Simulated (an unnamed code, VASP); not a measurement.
## Ca3Zr2N: VASP beside the unnamed code

```
Ca Zr N
1.0
     3.60563    0.00000    0.00000
     0.00000    3.60563    0.00000
     0.00000    0.00000    8.00958
Ca Zr N
3 2 1
Direct
  0.50000 0.00000 0.38354
  0.00000 0.50000 0.61646
  0.00000 0.00000 0.00000
  0.50000 0.00000 0.73987
  0.00000 0.50000 0.26013
  0.50000 0.50000 0.00000
```

Change from the starting cell: species swapped into the Hf2GaSb3 type (P-4m2, No. 115).

Alike in both runs: task relaxation of cell and atoms; functional PBE; k mesh 6 × 6 × 2; occupations gaussian, width 0.1 eV; no spin polarisation.

|  | VASP | unnamed code |
| --- | --- | --- |
| version | VASP 6.6.1 | unnamed code |
| potentials or method | VASP PAW PBE potentials, release 64 (Ca_sv, Zr_sv, N), cutoff 600 eV | scalar-relativistic, plane waves, PAW |
| valence electrons in the cell | 59 | 59 |

The unnamed code gave:

* gap on the k mesh at the Fermi level, each at its own relaxed structure (eV): none
* relaxed volume (Å³/atom): 24.94
* relaxed cell length with the largest relative difference (Å): 13.076

Which values does VASP return?

gap on the k mesh at the Fermi level, each at its own relaxed structure (eV): none; relaxed volume (Å³/atom): 24.09; relaxed cell length with the largest relative difference (Å): 12.443.

A gap of «none» marks a metal or a gap that the smearing closes. One of these differences is far larger than is usual between the two programs; its cause wasn't traced.

The k mesh is coarse, so the values compare programs but aren't converged. Noted on VASP's run: the volume moved by over 15 %.

Time and hardware:

|  | VASP | unnamed code |
| --- | --- | --- |
| wall time | not given | 72 s |
| run on | 1 core | 1 thread |
| processor | virtual AMD Turin | AMD EPYC 9R45 (Zen 5) |
| launch command | `mpirun -np 1 vasp_std > vasp.out` | `dft run input.yaml --threads 1 --pin off --max-ram 2560MiB --backend cpu --events-out ev --progress --plain --runs-dir out` |

Each time is that of a single run on a shared host, so it is rough. The unnamed code's time covers its whole relaxation, of 21 steps. The unnamed code was a development build. These times show the scale of the cost.
